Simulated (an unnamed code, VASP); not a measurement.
**Na2S: VASP beside the unnamed code**

```
CELL_PARAMETERS angstrom
6.70700 0.00000 0.00000
0.00000 4.12000 0.00000
0.00000 0.00000 8.02500
ATOMIC_POSITIONS crystal
Na 0.15170 0.25000 0.57580
Na 0.34830 0.75000 0.07580
Na 0.65170 0.25000 0.92420
Na 0.84830 0.75000 0.42420
Na 0.01730 0.25000 0.18510
Na 0.48270 0.75000 0.68510
Na 0.51730 0.25000 0.31490
Na 0.98270 0.75000 0.81490
S 0.24570 0.25000 0.88430
S 0.25430 0.75000 0.38430
S 0.74570 0.25000 0.61570
S 0.75430 0.75000 0.11570
```

Alike in both runs: task electric field gradients; functional PBE; k mesh 4 × 7 × 4; occupations tetrahedron; no spin polarisation.

|  | VASP | unnamed code |
| --- | --- | --- |
| version | VASP 6.6.1 | unnamed code |
| potentials or method | VASP PAW PBE potentials, release 64 (Na_pv, S) | plane-wave PAW, scalar-relativistic |
| plane-wave cutoff (eV) | 520 | 420 |
| valence electrons in the cell | 80 | 96 |

|  | VASP | unnamed code | unnamed code less VASP |
| --- | --- | --- | --- |
| gap on the k mesh at the Fermi level (eV) | 2.66 | 2.67 | +0.002 |
| pressure (GPa) | 6.6 | 6.5 | -0.06 |
| traceless stress, the component that is largest in VASP (GPa) | 0.82 | 0.80 | -0.019 |
| rms of the force components (eV/Å) | 0.195 | 0.193 | -0.0013 |
| size of Vzz on the site where it differs most (V/Å²) | 10.7 | 9.7 | -1.08 |

Atom by atom the forces differ by 0.002 eV/Å (rms over components). VASP's potentials hold 80 valence electrons a cell and the unnamed code's 96, so a difference there can come from the potentials and not from the codes. The unnamed code's warnings: band table not solved further, tetrahedron derivatives may miss energy slope.

Run times:

|  | VASP | unnamed code |
| --- | --- | --- |
| wall time | not given | 16 s |
| run on | 1 core | 1 thread |
| processor | Intel Xeon Platinum 8488C (Sapphire Rapids) | Intel Xeon Platinum 8488C (Sapphire Rapids) |
| launch command | `mpirun -np 1 vasp_std > vasp.out` | `dft run input.yaml --threads 1 --pin off --max-ram 2560MiB --backend cpu --events-out ev --progress --plain --runs-dir out` |

Each run was timed once on a host shared with other jobs, which can slow it. A time includes anything else that the run computed. The unnamed code was a development build.
